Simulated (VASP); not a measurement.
## AlGaN2: single point with PBE

Crystal: AlGaN2.

```
CELL_PARAMETERS angstrom
2.92257 0.00000 0.00000
0.00000 2.92257 0.00000
0.00000 0.00000 4.13723
ATOMIC_POSITIONS crystal
Al 0.00000 0.00000 0.00000
N 0.00000 0.00000 0.50000
N 0.50000 0.50000 0.00000
Ga 0.50000 0.50000 0.50000
```

```
Program                : VASP 6.6.1
Task                   : single point
Functional             : PBE
Potentials or basis    : VASP PAW PBE potentials, release 64 (Al, N, Ga_d)
Cutoff                 : 600 eV
k mesh                 : 4 × 4 × 4
Occupations            : gaussian, width 0.01 eV
Spin                   : no spin polarisation
Dipole correction      : no
Further INCAR settings : ALGO = Normal; EDIFF = 1e-06; NBANDS = 21
```

```yaml
Pressure: 7.4 GPa
Band_gap_on_the_k_mesh: 1.15 eV (least direct gap 2.30 eV)
```

Stress tensor (GPa, compression positive):
```
7.86 0.00 0.00
0.00 7.86 0.00
0.00 0.00 6.47
```

Levels at points of the mesh, in eV from the valence-band top:
| k point | band 10 | band 11 | band 12 | band 13 | band 14 | band 15 | band 16 | band 17 |
| --- | --- | --- | --- | --- | --- | --- | --- | --- |
| (0.00, 0.00, 0.00) | -2.96 | -0.29 | -0.29 | -0.29 | 2.01 | 4.34 | 6.32 | 12.91 |
| (0.50, 0.00, 0.00) | -4.32 | -3.60 | -1.25 | -0.14 | 7.26 | 7.33 | 8.56 | 9.49 |
| (0.50, 0.50, 0.00) | -3.09 | -2.97 | -2.97 | -2.84 | 1.15 | 3.79 | 6.52 | 6.52 |
| (0.00, 0.00, 0.50) | -1.92 | -1.92 | -1.56 | -1.56 | 5.46 | 6.68 | 7.28 | 9.86 |
| (0.50, 0.00, 0.50) | -1.12 | -1.02 | -0.08 | 0.00 | 5.27 | 5.38 | 9.66 | 9.86 |
| (0.50, 0.50, 0.50) | -5.26 | -5.26 | -4.59 | -3.95 | 5.84 | 7.20 | 10.03 | 10.03 |

It took 25 s on 1 thread of Intel Xeon 8259CL (shared host), peak memory 0.16 GiB.

Caveat: the k points lie up to 0.54 Å⁻¹ apart. A k mesh can miss the band edges.
